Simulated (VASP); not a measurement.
# Mg7CoS8 (Fm-3m) in VASP: relaxation of the atoms with PBEsol+U

Aim: the relaxation of the atoms of Mg7CoS8 with PBEsol+U.

Everything below comes from runs of VASP 6.6.1. Logs are shortened: lines on timing, memory, paths and dates and some standing lists are left out, and cuts for length are marked.

### Step 1. The cell of the first run

It takes space group Fm-3m (No. 225, cubic). The conventional cell has a = 10.407 Å, b = 10.407 Å, c = 10.407 Å, α = 90.00°, β = 90.00°, γ = 90.00°. Within 3.4 Å of Co (site symmetry m-3m) lie 6 S at 2.60 Å. Mg (site symmetry mmm) has 6 S at 2.60 Å within 3.4 Å. Within 3.4 Å of Mg (site symmetry m-3m) lie 6 S at 2.60 Å. S (site symmetry -43m) has 6 Mg at 2.60 Å within 3.4 Å. Within 3.4 Å of S (site symmetry 4mm) lie 1 Co at 2.60 Å and 5 Mg at 2.60 Å.

### Step 2. Relaxation of the atoms, PBEsol+U, collinear spin, ferromagnetic start

File INCAR:

```
SYSTEM = Mg7CoS8
  PREC = Accurate
  ENCUT = 520
  EDIFF = 1E-6
  ISMEAR = 0
  SIGMA = 0.05
  LREAL = Auto
  LASPH = .True.
  NELM = 150
  ALGO = Normal
  ISIF = 2
  LWAVE = .False.
  LCHARG = .False.
  ISPIN = 2
  MAGMOM = 3 0 0 0 0 0 0 0 0 0 0 0 0 0 0 0
  LORBIT = 11
  LMAXMIX = 4
  LDAU = .True.
  LDAUTYPE = 2
  LDAUL = 2 -1 -1
  LDAUU = 4 0 0
  LDAUJ = 0 0 0
  LDAUPRINT = 1
  GGA = PS
  IBRION = 2
  NSW = 50
  EDIFFG = -0.03
  KPAR = 2
```

File KPOINTS:

```
Automatic mesh
0
Gamma
  3 3 3
  0 0 0
```

File POSCAR:

```
Mg7CoS8
1.0
    0.0000000000      5.2033000000      5.2033000000
    5.2033000000      0.0000000000      5.2033000000
    5.2033000000      5.2033000000      0.0000000000
Co Mg S
1 7 8
Direct
    0.0000000000      0.0000000000      0.0000000000
    0.0000000000      0.0000000000      0.5000000000
    0.0000000000      0.5000000000      0.0000000000
    0.0000000000      0.5000000000      0.5000000000
    0.5000000000      0.0000000000      0.0000000000
    0.5000000000      0.0000000000      0.5000000000
    0.5000000000      0.5000000000      0.0000000000
    0.5000000000      0.5000000000      0.5000000000
    0.2500000000      0.2500000000      0.2500000000
    0.2500000000      0.2500000000      0.7500000000
    0.2500000000      0.7500000000      0.2500000000
    0.2500000000      0.7500000000      0.7500000000
    0.7500000000      0.2500000000      0.2500000000
    0.7500000000      0.2500000000      0.7500000000
    0.7500000000      0.7500000000      0.2500000000
    0.7500000000      0.7500000000      0.7500000000
```

Potentials or basis: VASP PAW PBE potentials, release 64 (Co, Mg, S).

Launch:

```
> cat potpaw_PBE.64/Co/POTCAR potpaw_PBE.64/Mg/POTCAR potpaw_PBE.64/S/POTCAR > POTCAR
> mpirun -np 2 vasp_std > vasp.out
```

OUTCAR:

```text
SYSTEM = Mg7CoS8
   PREC = Accurate
   ENCUT = 520
   EDIFF = 1E-6
   ISMEAR = 0
   LREAL = Auto
   LASPH = .True.
   NELM = 150
   ISIF = 2
   ISPIN = 2
   LORBIT = 11
   GGA = PS
   IBRION = 2
   NSW = 50
   EDIFFG = -0.03

 ion  position               nearest neighbor table
   1  0.000  0.000  0.000-  10 2.60  11 2.60  12 2.60  13 2.60  14 2.60  15 2.60
   2  0.000  0.000  0.500-   9 2.60  11 2.60  12 2.60  13 2.60  14 2.60  16 2.60
   3  0.000  0.500  0.000-   9 2.60  10 2.60  12 2.60  13 2.60  15 2.60  16 2.60
   4  0.000  0.500  0.500-   9 2.60  10 2.60  11 2.60  14 2.60  15 2.60  16 2.60
   5  0.500  0.000  0.000-   9 2.60  10 2.60  11 2.60  14 2.60  15 2.60  16 2.60
   6  0.500  0.000  0.500-   9 2.60  10 2.60  12 2.60  13 2.60  15 2.60  16 2.60
[... 8 lines left out ...]
  15  0.750  0.750  0.250-   1 2.60   3 2.60   4 2.60   5 2.60   6 2.60   8 2.60
  16  0.750  0.750  0.750-   2 2.60   3 2.60   4 2.60   5 2.60   6 2.60   7 2.60

  LATTYP: Found a face centered cubic cell.
 ALAT       =    10.4066000000

  Lattice vectors:

 A1 = (   0.0000000000,   5.2033000000,   5.2033000000)
 A2 = (   5.2033000000,   0.0000000000,   5.2033000000)
 A3 = (   5.2033000000,   5.2033000000,   0.0000000000)

Analysis of symmetry for initial positions (statically):
=====================================================================
 Subroutine PRICEL returns:
 Original cell was already a primitive cell.

 Routine SETGRP: Setting up the symmetry group for a
 face centered cubic supercell.

 Subroutine GETGRP returns: Found 48 space group operations
 (whereof 48 operations were pure point group operations)
 out of a pool of 48 trial point group operations.

The static configuration has the point symmetry O_h .

Analysis of symmetry for dynamics (positions and initial velocities):
=====================================================================
 Subroutine PRICEL returns:
 Original cell was already a primitive cell.

 Routine SETGRP: Setting up the symmetry group for a
 face centered cubic supercell.

 Subroutine GETGRP returns: Found 48 space group operations
 (whereof 48 operations were pure point group operations)
 out of a pool of 48 trial point group operations.

The dynamic configuration has the point symmetry O_h .

Analysis of structural, dynamic, and magnetic symmetry:
=====================================================================
 Subroutine PRICEL returns:
 Original cell was already a primitive cell.

[... 273 lines left out ...]
  0.0000 -0.0000  0.9336 -0.0000 -0.0000
  0.0000  0.0000 -0.0000  0.9489 -0.0000
  0.0000  0.0000 -0.0000 -0.0000  0.9336

spin component  2

  0.7882  0.0000 -0.0000 -0.0000 -0.0000
  0.0000  0.7882  0.0000  0.0000  0.0000
 -0.0000  0.0000  0.1054  0.0000  0.0000
 -0.0000  0.0000  0.0000  0.7882  0.0000
 -0.0000  0.0000  0.0000  0.0000  0.1054

 occupancies and eigenvectors

  o =  0.1054  v =  0.0000  0.0000  0.0000  0.0000  0.0000  0.0000 -0.0000 -0.0720 -0.0000  0.9974      0.0000  0.0000  0.0000  0.0000  0.0000  0.0000  0.0000  0.0000  0.0000  0.0000
  o =  0.1054  v =  0.0000  0.0000  0.0000  0.0000  0.0000  0.0000  0.0000  0.9974 -0.0000  0.0720      0.0000  0.0000  0.0000  0.0000  0.0000  0.0000  0.0000  0.0000  0.0000  0.0000
  o =  0.7882  v =  0.0000  0.0000  0.0000  0.0000  0.0000  0.0000  0.2918  0.0000  0.9565  0.0000      0.0000  0.0000  0.0000  0.0000  0.0000  0.0000  0.0000  0.0000  0.0000  0.0000
  o =  0.7882  v =  0.0000  0.0000  0.0000  0.0000  0.0000  1.0000  0.0000  0.0000  0.0000  0.0000      0.0000  0.0000  0.0000  0.0000  0.0000  0.0000  0.0000  0.0000  0.0000  0.0000
  o =  0.7882  v =  0.0000  0.0000  0.0000  0.0000  0.0000  0.0000  0.9565 -0.0000 -0.2918  0.0000      0.0000  0.0000  0.0000  0.0000  0.0000  0.0000  0.0000  0.0000  0.0000  0.0000
  o =  0.9336  v =  0.0000  0.0000 -1.0000 -0.0000 -0.0050  0.0000  0.0000  0.0000  0.0000  0.0000      0.0000  0.0000  0.0000  0.0000  0.0000  0.0000  0.0000  0.0000  0.0000  0.0000
  o =  0.9336  v =  0.0000  0.0000 -0.0050  0.0000  1.0000  0.0000  0.0000  0.0000  0.0000  0.0000      0.0000  0.0000  0.0000  0.0000  0.0000  0.0000  0.0000  0.0000  0.0000  0.0000
  o =  0.9489  v =  0.0000  0.9784  0.0000 -0.2066  0.0000  0.0000  0.0000  0.0000  0.0000  0.0000      0.0000  0.0000  0.0000  0.0000  0.0000  0.0000  0.0000  0.0000  0.0000  0.0000
  o =  0.9489  v =  0.0000  0.2066 -0.0000  0.9784 -0.0000  0.0000  0.0000  0.0000  0.0000  0.0000      0.0000  0.0000  0.0000  0.0000  0.0000  0.0000  0.0000  0.0000  0.0000  0.0000
  o =  0.9489  v =  1.0000  0.0000  0.0000  0.0000  0.0000  0.0000  0.0000  0.0000  0.0000  0.0000      0.0000  0.0000  0.0000  0.0000  0.0000  0.0000  0.0000  0.0000  0.0000  0.0000

--------------------------------------- Ionic step        3  -------------------------------------------

 number of electron      71.0000005 magnetization       2.0952132

 Free energy of the ion-electron system (eV)
  ---------------------------------------------------
  ext. energy  EPLUGINS =         0.00000000
  ---------------------------------------------------
  free energy    TOTEN  =       -72.52906989 eV

  energy without entropy =      -72.50335027  energy(sigma->0) =      -72.51621008

 E-fermi :   4.0061     XC(G=0):  -9.9399

 val. band max:        3.9864539126   @ k =  -0.3333   0.3333   0.0000
 cond. band min:       4.0227374741   @ k =   0.3333   0.3333   0.0000
 fundamental gap:      0.0362835615
 Fermi energy:         4.0061455444

 spin component 1

 k-point     1 :       0.0000    0.0000    0.0000
  band No.  band energies     occupation
      1      -8.9095      1.00000
      2      -7.5960      1.00000
      3      -7.5765      1.00000
      4      -7.5765      1.00000
      5      -7.5765      1.00000
      6      -7.2577      1.00000
[... 185 lines left out ...]
     45       9.6602      0.00000
     46      10.2634      0.00000
 Fermi energy:         4.0061455444

 spin component 2

 k-point     1 :       0.0000    0.0000    0.0000
  band No.  band energies     occupation
      1      -8.9122      1.00000
      2      -7.5904      1.00000
      3      -7.5904      1.00000
      4      -7.5904      1.00000
      5      -7.5889      1.00000
      6      -7.2337      1.00000
[... 228 lines left out ...]
  FREE ENERGIE OF THE ION-ELECTRON SYSTEM (eV)
  ---------------------------------------------------
  free  energy   TOTEN  =       -72.5290698884 eV

  energy  without entropy=      -72.5033502689  energy(sigma->0) =      -72.51621008

 reached required accuracy - stopping structural energy minimisation

 total charge

# of ion       s       p       d       tot
------------------------------------------
    1        0.277   0.284   7.270   7.831
    2        0.138   0.128   0.040   0.305
    3        0.138   0.128   0.040   0.305
    4        0.138   0.128   0.040   0.305
    5        0.138   0.128   0.040   0.305
    6        0.138   0.128   0.040   0.305
[... 8 lines left out ...]
   15        1.313   2.443   0.000   3.756
   16        1.309   2.476   0.000   3.785
--------------------------------------------------
tot         11.737  20.780   7.540  40.056

 magnetization (x)

# of ion       s       p       d       tot
------------------------------------------
    1        0.014   0.011   2.133   2.158
    2       -0.000   0.000  -0.000   0.000
    3       -0.000   0.000  -0.000   0.000
    4       -0.000   0.000  -0.000   0.000
    5       -0.000   0.000  -0.000   0.000
    6       -0.000   0.000  -0.000   0.000
[... 8 lines left out ...]
   15        0.002  -0.016   0.000  -0.014
   16        0.000   0.005   0.000   0.005
--------------------------------------------------
tot          0.036  -0.067   2.132   2.100
```

CONTCAR:

```text
Mg7CoS8
   1.00000000000000
     0.0000000000000000    5.2032999999999996    5.2032999999999996
     5.2032999999999996    0.0000000000000000    5.2032999999999996
     5.2032999999999996    5.2032999999999996    0.0000000000000000
  Co              Mg              S
     1     7     8
Direct
     0.0000000000000000    0.0000000000000000    0.0000000000000000
     0.0000000000000000    0.0000000000000000    0.5000000000000000
     0.0000000000000000    0.5000000000000000    0.0000000000000000
     0.0000000000000000    0.5000000000000000    0.5000000000000000
     0.5000000000000000    0.0000000000000000    0.0000000000000000
     0.5000000000000000    0.0000000000000000    0.5000000000000000
[... 8 lines left out ...]
     0.7550770387543847    0.7550770387543847    0.2449229612456152
     0.7500000000000000    0.7500000000000000    0.7500000000000000

  0.00000000E+00  0.00000000E+00  0.00000000E+00
  0.00000000E+00  0.00000000E+00  0.00000000E+00
  0.00000000E+00  0.00000000E+00  0.00000000E+00
  0.00000000E+00  0.00000000E+00  0.00000000E+00
  0.00000000E+00  0.00000000E+00  0.00000000E+00
  0.00000000E+00  0.00000000E+00  0.00000000E+00
[... 8 lines left out ...]
  0.00000000E+00  0.00000000E+00  0.00000000E+00
  0.00000000E+00  0.00000000E+00  0.00000000E+00
```

Wall time 3.8 min (2 MPI ranks of Intel Xeon 6975P-C (Granite Rapids), shared host); peak memory 0.61 GiB.

What came out:

| Item | Value |
| --- | --- |
| Free energy | -72.5291 eV |
| Energy gained by relaxing | 3.9 meV/atom |
| Ionic steps | 3 |
| Pressure after relaxing | -2.8 GPa |
| Net moment | 2.10 μB per cell |
| Site moments | Co +2.16; Mg +0.00, +0.01 (each value once); S +0.01, -0.01 (each value once) μB |
| Valence electrons inside the program's atomic spheres | Co 7.83; Mg 0.30, 0.29 (each value once); S 3.79, 3.76 (each value once) |

The path:
| step | energy change (eV) | largest force (eV/Å) | pressure (GPa) |
| --- | --- | --- | --- |
| 1 | 0.0000 | 0.3939 | -2.74 |
| 2 | -0.0368 | 0.2522 | -2.81 |
| 3 | -0.0620 | 0.0041 | -2.82 |

Final structure:
```cif
data_structure
_symmetry_space_group_name_H-M 'P 1'
_symmetry_Int_Tables_number 1
_cell_length_a 7.3586
_cell_length_b 7.3586
_cell_length_c 7.3586
_cell_angle_alpha 60.000
_cell_angle_beta 60.000
_cell_angle_gamma 60.000
_cell_volume 281.75
loop_
_atom_site_label
_atom_site_type_symbol
_atom_site_fract_x
_atom_site_fract_y
_atom_site_fract_z
_atom_site_occupancy
Co1 Co 0.00000 0.00000 0.00000 1
Mg1 Mg 0.00000 0.00000 0.50000 1
Mg2 Mg 0.00000 0.50000 0.00000 1
Mg3 Mg 0.00000 0.50000 0.50000 1
Mg4 Mg 0.50000 0.00000 0.00000 1
Mg5 Mg 0.50000 0.00000 0.50000 1
Mg6 Mg 0.50000 0.50000 0.00000 1
Mg7 Mg 0.50000 0.50000 0.50000 1
S1 S 0.25000 0.25000 0.25000 1
S2 S 0.24492 0.24492 0.75508 1
S3 S 0.24492 0.75508 0.24492 1
S4 S 0.24492 0.75508 0.75508 1
S5 S 0.75508 0.24492 0.24492 1
S6 S 0.75508 0.24492 0.75508 1
S7 S 0.75508 0.75508 0.24492 1
S8 S 0.75000 0.75000 0.75000 1
```

Eigenvalues of the final occupation matrices:
```csv
site,spin,trace,eigenvalues
site 1 d,1,4.71,0.93 0.93 0.95 0.95 0.95
site 1 d,2,2.58,0.11 0.11 0.79 0.79 0.79
```

Caveat: the PAW data sets were made with another functional, which shifts forces and pressure a little; a cell with one magnetic atom can't hold antiferromagnetic order, which such compounds often take. The state reached can hang on the start; a lower one may exist.
